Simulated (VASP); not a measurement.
The system is ZrTaC2.

```
CELL_PARAMETERS angstrom
1.61627 0.93316 5.30647
-1.61627 0.93316 5.30647
0.00000 -1.86631 5.30647
ATOMIC_POSITIONS crystal
Zr 0.00000 0.00000 0.00000
Ta 0.50000 0.50000 0.50000
C 0.75473 0.75473 0.75473
C 0.24527 0.24527 0.24527
```

Base run:

- Program: VASP 6.6.1
- Functional: BLYP
- Potentials or basis: VASP PAW PBE potentials, release 64 (Zr_sv, Ta_pv, C)
- Cutoff: 600 eV
- k mesh: 9 × 9 × 9
- Occupations: fermi-dirac, width 0.15 eV
- Spin: no spin polarisation

Its results: band gap on the k mesh zero (an odd number of electrons rules out a gap without spin polarisation); pressure 10.6 GPa.

Q: The run is repeated on the same cell with these changes: functional from BLYP to LDA; potentials or basis from VASP PAW PBE potentials, release 64 (Zr_sv, Ta_pv, C) to VASP PAW LDA potentials, release 64 (Zr_sv, Ta_pv, C). What comes out?

A: Band gap on the k mesh zero (an odd number of electrons rules out a gap without spin polarisation); pressure -10.0 GPa.

Caveats: spin-orbit coupling is left out, which moves the levels of the heavy elements; an odd number of electrons without spin polarisation forces a metal; a magnetic or distorted state may lie lower; the cell stands under pressure (at least some runs); the PAW data sets were made with another functional, which shifts forces and pressure a little (at least some runs); the cell stands under tension (at least some runs).

Wall-clock times with 4 atoms in the input: LDA single point, 5.6 min; BLYP single point, 6.5 min. They ran on one MPI rank of AMD EPYC 7R32 (Zen 2). Launch command: `mpirun -np 1 vasp_std > vasp.out`. This isn't a like-for-like benchmark. The hosts were shared, so the times are rough.
